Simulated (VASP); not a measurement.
# CoRu2 (Fm-3m) in VASP: a series of runs, part 2 of 2

VASP 6.6.1. The steps go on from the part before.

## Step 3: Relaxation of cell and atoms, r2SCAN, collinear spin, ferromagnetic start

This run uses another cell than the first one, of 11.74 Å³/atom.

POSCAR reads:

```
CoRu2
1.0
    0.0000000000      2.6013662060      2.6013662060
    2.6013662060      0.0000000000      2.6013662060
    2.6013662060      2.6013662060      0.0000000000
Co Ru
1 2
Direct
    0.0000000000      0.0000000000      0.0000000000
    0.2500000000      0.2500000000      0.2500000000
    0.7500000000      0.7500000000      0.7500000000
```

INCAR.step1 reads:

```
SYSTEM = CoRu2
PREC = Accurate
ENCUT = 600
ISMEAR = 0
SIGMA = 0.1
LREAL = .False.
LASPH = .True.
NELM = 150
ISPIN = 2
MAGMOM = 1.22 0.35 0.35
LMAXMIX = 4
GGA = PE
ALGO = Normal
EDIFF = 1E-4
LWAVE = .True.
LCHARG = .False.
```

INCAR.step2 reads:

```
SYSTEM = CoRu2
PREC = Accurate
ENCUT = 600
EDIFF = 1E-6
ISMEAR = 0
SIGMA = 0.1
LREAL = .False.
LASPH = .True.
NELM = 150
ALGO = Normal
ISIF = 3
LWAVE = .False.
LCHARG = .False.
ISPIN = 2
MAGMOM = 1.22 0.35 0.35
LORBIT = 11
LMAXMIX = 4
METAGGA = R2SCAN
LMIXTAU = .True.
IBRION = 2
NSW = 90
EDIFFG = -0.04
ISTART = 1
```

KPOINTS reads:

```
Automatic mesh
0
Gamma
  6 6 6
  0 0 0
```

Potentials or basis: VASP PAW PBE potentials, release 64 (Co, Ru_pv).

On the command line:

```bash
cat potpaw_PBE.64/Co/POTCAR potpaw_PBE.64/Ru_pv/POTCAR > POTCAR
cp INCAR.step1 INCAR
mpirun -np 1 vasp_std > vasp.out
cp INCAR.step2 INCAR
mpirun -np 1 vasp_std > vasp.out
```

OUTCAR:

```text
SYSTEM = CoRu2
   PREC = Accurate
   ENCUT = 600
   EDIFF = 1E-6
   ISMEAR = 0
   LREAL = .False.
   LASPH = .True.
   NELM = 150
   ISIF = 3
   ISPIN = 2
   LORBIT = 11
   METAGGA = R2SCAN
   IBRION = 2
   NSW = 90
   EDIFFG = -0.04
   ISTART = 1

 ion  position               nearest neighbor table
   1  0.000  0.000  0.000-   3 2.25   3 2.25   3 2.25   2 2.25   3 2.25   2 2.25   2 2.25   2 2.25

   2  0.250  0.250  0.250-   1 2.25   1 2.25   1 2.25   1 2.25   3 2.60   3 2.60   3 2.60   3 2.60
                             3 2.60   3 2.60
   3  0.750  0.750  0.750-   1 2.25   1 2.25   1 2.25   1 2.25   2 2.60   2 2.60   2 2.60   2 2.60
[... 1153 lines left out ...]
--------------------------------------- Ionic step        8  -------------------------------------------

 number of electron      36.9999983 magnetization       0.0037235

 number of electron      36.9999983 magnetization      -0.0004560
[... 919 lines left out ...]
 number of electron      36.9999987 magnetization       0.0031121

 number of electron      36.9999987 magnetization      -0.0010685

 Free energy of the ion-electron system (eV)
  ---------------------------------------------------
  ext. energy  EPLUGINS =         0.00000000
  ---------------------------------------------------
  free energy    TOTEN  =       -61.57886634 eV

  energy without entropy =      -61.54067702  energy(sigma->0) =      -61.55977168

 E-fermi :  10.0623     XC(G=0): -14.0683

 val. band max:       10.0599328310   @ k =  -0.1667   0.1667   0.0000
 cond. band min:      10.0638587271   @ k =   0.3333   0.3333   0.0000
 fundamental gap:      0.0039258961
 Fermi energy:        10.0623406258
[... 865 lines left out ...]
  FREE ENERGIE OF THE ION-ELECTRON SYSTEM (eV)
  ---------------------------------------------------
  free  energy   TOTEN  =       -61.5788663353 eV

  energy  without entropy=      -61.5406770162  energy(sigma->0) =      -61.55977168

 reached required accuracy - stopping structural energy minimisation

 total charge

# of ion       s       p       d       tot
------------------------------------------
    1        0.609   0.700   7.348   8.657
    2        0.410   6.233   5.995  12.638
    3        0.410   6.233   5.995  12.638
--------------------------------------------------
tot          1.428  13.167  19.338  33.933

 magnetization (x)

# of ion       s       p       d       tot
------------------------------------------
    1        0.000   0.000  -0.000   0.000
    2       -0.000   0.000  -0.001  -0.001
    3       -0.000   0.000  -0.001  -0.001
--------------------------------------------------
tot          0.000   0.000  -0.002  -0.002
```

OUTCAR.step1:

```text
SYSTEM = CoRu2
   PREC = Accurate
   ENCUT = 600
   ISMEAR = 0
   LREAL = .False.
   LASPH = .True.
[... 1069 lines left out ...]
      0.00000      0.00000      0.00000        -0.000000      0.000000     -0.000000
      1.30068      1.30068      1.30068        -0.000000     -0.000000     -0.000000
      3.90205      3.90205      3.90205         0.000000      0.000000      0.000000
 -----------------------------------------------------------------------------------
    total drift:                               -0.000000      0.000000      0.000000

  FREE ENERGIE OF THE ION-ELECTRON SYSTEM (eV)
  ---------------------------------------------------
  free  energy   TOTEN  =       -21.5831775063 eV

  energy  without entropy=      -21.5588474738  energy(sigma->0) =      -21.57101249
```

OSZICAR.step1:

```text
N       E                     dE             d eps       ncg     rms          rms(c)
DAV:   1     0.416225699118E+03    0.41623E+03   -0.22756E+04  1488   0.215E+03
DAV:   2    -0.684648164476E+01   -0.42307E+03   -0.41221E+03  1626   0.543E+02
DAV:   3    -0.230166004963E+02   -0.16170E+02   -0.15613E+02  1695   0.121E+02
DAV:   4    -0.233528949567E+02   -0.33629E+00   -0.33598E+00  1745   0.168E+01
DAV:   5    -0.233647523889E+02   -0.11857E-01   -0.11857E-01  1882   0.319E+00    0.279E+01
DAV:   6    -0.281136785765E+02   -0.47489E+01   -0.52071E+01  1611   0.104E+02    0.297E+01
DAV:   7    -0.216942400135E+02    0.64194E+01   -0.15106E+01  1694   0.889E+01    0.805E+00
DAV:   8    -0.216082566551E+02    0.85983E-01   -0.92683E-01  1614   0.925E+00    0.260E+00
DAV:   9    -0.215857843389E+02    0.22472E-01   -0.86082E-02  2053   0.389E+00    0.904E-01
DAV:  10    -0.215830931765E+02    0.26912E-02   -0.88569E-03  2001   0.150E+00    0.273E-01
DAV:  11    -0.215832070623E+02   -0.11389E-03   -0.37582E-04  1437   0.225E-01    0.151E-01
DAV:  12    -0.215831775063E+02    0.29556E-04   -0.80839E-05   799   0.153E-01
   1 F= -.21583178E+02 E0= -.21571012E+02  d E =-.243300E-01  mag=     1.0458
```

Run time: 30 min. Hardware: 1 thread of AMD EPYC 9R45 (Zen 5), shared host; peak memory 0.2 GiB.

What came out:

```
Free energy                                           : -61.5789 eV
Relaxed volume                                        : 14.22 Å³/atom
Relaxed cell                                          : a = 3.922 Å, b = 3.922 Å, c = 3.922 Å, α = 60.00°, β = 60.00°, γ = 60.00°
Space group after relaxing (to 0.1 Å)                 : Fm-3m (No. 225)
Pressure after relaxing                               : 0.0 GPa
Net moment                                            : 0.00 μB per cell
Valence electrons inside the program's atomic spheres : Co 8.66; Ru 12.64
```

Final structure:
```
Co Ru
1.0
     0.00000    2.77330    2.77330
     2.77330    0.00000    2.77330
     2.77330    2.77330    0.00000
Co Ru
1 2
Direct
  0.00000 0.00000 0.00000
  0.25000 0.25000 0.25000
  0.75000 0.75000 0.75000
```

Levels at points of the mesh, in eV from the Fermi level:
Spin up:
```tsv
k point	band 15	band 16	band 17	band 18	band 19	band 20	band 21	band 22
(0.00, 0.00, 0.00)	-2.67	-0.37	-0.37	1.20	1.20	1.20	2.04	2.04
(0.50, 0.00, 0.00)	-2.73	-1.41	-1.41	-0.42	-0.13	-0.13	0.75	0.75
(0.50, 0.50, 0.00)	-1.46	-1.46	-0.28	0.60	0.75	1.12	1.12	1.92
```
Spin down:
```tsv
k point	band 15	band 16	band 17	band 18	band 19	band 20	band 21	band 22
(0.00, 0.00, 0.00)	-2.67	-0.37	-0.37	1.19	1.19	1.19	2.04	2.04
(0.50, 0.00, 0.00)	-2.73	-1.42	-1.42	-0.42	-0.13	-0.13	0.75	0.75
(0.50, 0.50, 0.00)	-1.46	-1.46	-0.28	0.60	0.75	1.12	1.12	1.92
```

Caveat: the volume moved by over 15 % at a fixed basis, so the end points are rough; the moments typed at the start vanished in this run; the PAW data sets were made with another functional, which shifts forces and pressure a little.

## Step 4: Single point, r2SCAN, collinear spin, ferromagnetic start

This run uses another cell than the first one, of 11.74 Å³/atom.

POSCAR is that of step 3.

INCAR.step1 reads:

```
SYSTEM = CoRu2
PREC     = Accurate       ! precision mode
ENCUT    = 660            ! plane-wave cutoff, eV
ISMEAR   = 0              ! smearing method
SIGMA    = 0.1            ! smearing width, eV
LREAL    = .FALSE.        ! projectors in reciprocal space
LASPH    = .TRUE.         ! aspherical terms in the spheres
NELM     = 200            ! most SCF steps
ISPIN    = 2              ! spin polarisation
MAGMOM   = 3 0 0          ! initial moments
LMAXMIX  = 4              ! l up to which the mixer works
NBANDS   = 30             ! bands
GGA      = PE             ! functional
ALGO     = Normal         ! electronic algorithm
EDIFF    = 1E-5           ! SCF threshold, eV
LWAVE    = .TRUE.         ! write WAVECAR
LCHARG   = .FALSE.        ! write CHGCAR
GGA_COMPAT= .FALSE.
```

INCAR.step2 reads:

```
SYSTEM = CoRu2
PREC     = Accurate       ! precision mode
ENCUT    = 660            ! plane-wave cutoff, eV
EDIFF    = 1E-6           ! SCF threshold, eV
ISMEAR   = 0              ! smearing method
SIGMA    = 0.1            ! smearing width, eV
LREAL    = .FALSE.        ! projectors in reciprocal space
LASPH    = .TRUE.         ! aspherical terms in the spheres
NELM     = 200            ! most SCF steps
ALGO     = Normal         ! electronic algorithm
ISIF     = 2              ! what is computed and relaxed
LWAVE    = .FALSE.        ! write WAVECAR
LCHARG   = .TRUE.         ! write CHGCAR
ISPIN    = 2              ! spin polarisation
MAGMOM   = 3 0 0          ! initial moments
LORBIT   = 11             ! projections on sites
LMAXMIX  = 4              ! l up to which the mixer works
METAGGA  = R2SCAN         ! meta-GGA
LMIXTAU  = .TRUE.       
LELF     = .TRUE.         ! ELF
LVHAR    = .TRUE.       
NBANDS   = 30             ! bands
ISTART   = 1            
GGA_COMPAT= .FALSE.
```

KPOINTS reads:

```
regular mesh
0
G
  6 6 6
  0 0 0
```

Potentials or basis: VASP PAW PBE potentials, release 64 (Co, Ru_pv).

On the command line:

```bash
cat potpaw_PBE.64/Co/POTCAR potpaw_PBE.64/Ru_pv/POTCAR > POTCAR
cp INCAR.step1 INCAR
mpirun -np 1 vasp_std > vasp.out
cp INCAR.step2 INCAR
mpirun -np 1 vasp_std > vasp.out
```

OUTCAR:

```text
SYSTEM = CoRu2
   PREC = Accurate
   ENCUT = 660
   EDIFF = 1E-6
   ISMEAR = 0
   LREAL = .FALSE.
   LASPH = .TRUE.
   NELM = 200
   ISIF = 2
   ISPIN = 2
   LORBIT = 11
   METAGGA = R2SCAN
   ISTART = 1

 ion  position               nearest neighbor table
   1  0.000  0.000  0.000-   3 2.25   3 2.25   3 2.25   2 2.25   3 2.25   2 2.25   2 2.25   2 2.25

   2  0.250  0.250  0.250-   1 2.25   1 2.25   1 2.25   1 2.25   3 2.60   3 2.60   3 2.60   3 2.60
                             3 2.60   3 2.60
   3  0.750  0.750  0.750-   1 2.25   1 2.25   1 2.25   1 2.25   2 2.60   2 2.60   2 2.60   2 2.60
                             2 2.60   2 2.60

[... 1270 lines left out ...]
  energy-cutoff  :      660.00
  volume of cell :       35.21
      direct lattice vectors                 reciprocal lattice vectors
     0.000000000  2.601366206  2.601366206    -0.192206695  0.192206695  0.192206695
     2.601366206  0.000000000  2.601366206     0.192206695 -0.192206695  0.192206695
     2.601366206  2.601366206  0.000000000     0.192206695  0.192206695 -0.192206695

 POSITION                                       TOTAL-FORCE (eV/Angst)
 -----------------------------------------------------------------------------------
      0.00000      0.00000      0.00000         0.000000      0.000000      0.000000
      1.30068      1.30068      1.30068         0.000000      0.000000     -0.000000
      3.90205      3.90205      3.90205        -0.000000     -0.000000     -0.000000
 -----------------------------------------------------------------------------------
    total drift:                               -0.000000     -0.000000      0.000000

  FREE ENERGIE OF THE ION-ELECTRON SYSTEM (eV)
  ---------------------------------------------------
  free  energy   TOTEN  =       -60.2237301350 eV

  energy  without entropy=      -60.2093618885  energy(sigma->0) =      -60.21654601

 total charge

# of ion       s       p       d       tot
------------------------------------------
    1        0.725   0.946   7.526   9.197
    2        0.482   6.347   6.224  13.053
    3        0.482   6.347   6.224  13.053
--------------------------------------------------
tot          1.688  13.641  19.974  35.304

 magnetization (x)

# of ion       s       p       d       tot
------------------------------------------
    1       -0.005  -0.020   1.071   1.046
    2       -0.013  -0.006   0.366   0.347
    3       -0.013  -0.006   0.366   0.347
--------------------------------------------------
tot         -0.031  -0.033   1.803   1.739
```

It took 2.5 min on 1 thread of Intel Xeon (Emerald Rapids), shared host; peak memory 0.24 GiB.

Results:

```
Free energy                                           : -60.2237 eV
Pressure                                              : 77.9 GPa
Net moment                                            : 1.81 μB per cell
Site moments                                          : Co +1.05; Ru +0.35 μB
Valence electrons inside the program's atomic spheres : Co 9.20; Ru 13.05
```

Levels at points of the mesh, in eV from the Fermi level:
Spin up:
| k point | band 17 | band 18 | band 19 | band 20 | band 21 | band 22 | band 23 | band 24 |
| --- | --- | --- | --- | --- | --- | --- | --- | --- |
| (0.00, 0.00, 0.00) | -1.55 | 1.30 | 1.30 | 1.30 | 2.56 | 2.56 | 8.61 | 8.61 |
| (0.50, 0.00, 0.00) | -2.11 | -0.97 | -0.97 | -0.43 | 0.35 | 0.35 | 2.22 | 8.61 |
| (0.50, 0.50, 0.00) | -1.08 | 0.10 | 0.64 | 0.93 | 0.93 | 2.39 | 3.39 | 3.39 |
Spin down:
| k point | band 14 | band 15 | band 16 | band 17 | band 18 | band 19 | band 20 | band 21 |
| --- | --- | --- | --- | --- | --- | --- | --- | --- |
| (0.00, 0.00, 0.00) | -3.27 | -3.27 | 0.31 | 0.31 | 1.84 | 1.84 | 1.84 | 3.04 |
| (0.50, 0.00, 0.00) | -3.37 | -3.37 | -1.74 | -1.74 | -0.26 | 0.44 | 0.44 | 1.21 |
| (0.50, 0.50, 0.00) | -1.91 | -1.76 | -1.76 | -0.18 | 1.04 | 1.37 | 1.70 | 1.70 |

Caveat: the cell stands under pressure; an empty level that is flat over the whole mesh can mark a ghost state of the potentials, or a narrow d or f band; the PAW data sets were made with another functional, which shifts forces and pressure a little.

## Step 5: Summary

| task | cell | cutoff (eV) | gap on the mesh (eV) | pressure (GPa) | moment (μB) |
| --- | --- | --- | --- | --- | --- |
| single point | a = 3.937 Å, angles 60.0°, 3 atoms | 520 | none | 0.3 | 2.23 |
| relaxation of cell and atoms | relaxed from a = 3.679 Å, angles 60.0°, 3 atoms | 600 | none | 0.0 | 0.00 |
| single point | a = 3.679 Å, angles 60.0°, 3 atoms | 660 | none | 77.9 | 1.81 |

Alike in all rows: level r2SCAN; potentials or basis VASP PAW PBE potentials, release 64 (Co, Ru_pv); spin collinear, ferromagnetic start; k mesh 6 × 6 × 6; smearing gaussian 0.1 eV.

Caveats: the PAW data sets were made with another functional, which shifts forces and pressure a little; an empty level that is flat over the whole mesh can mark a ghost state of the potentials, or a narrow d or f band (at least some runs); the volume moved by over 15 % at a fixed basis, so the end points are rough (at least some runs); the moments typed at the start vanished in this run (at least some runs); the cell stands under pressure (at least some runs).

Total energies depend on the potentials used, so only differences within one code and one set of settings carry meaning.

The gap in the log of VASP goes by the Fermi energy; the results here count the filled bands.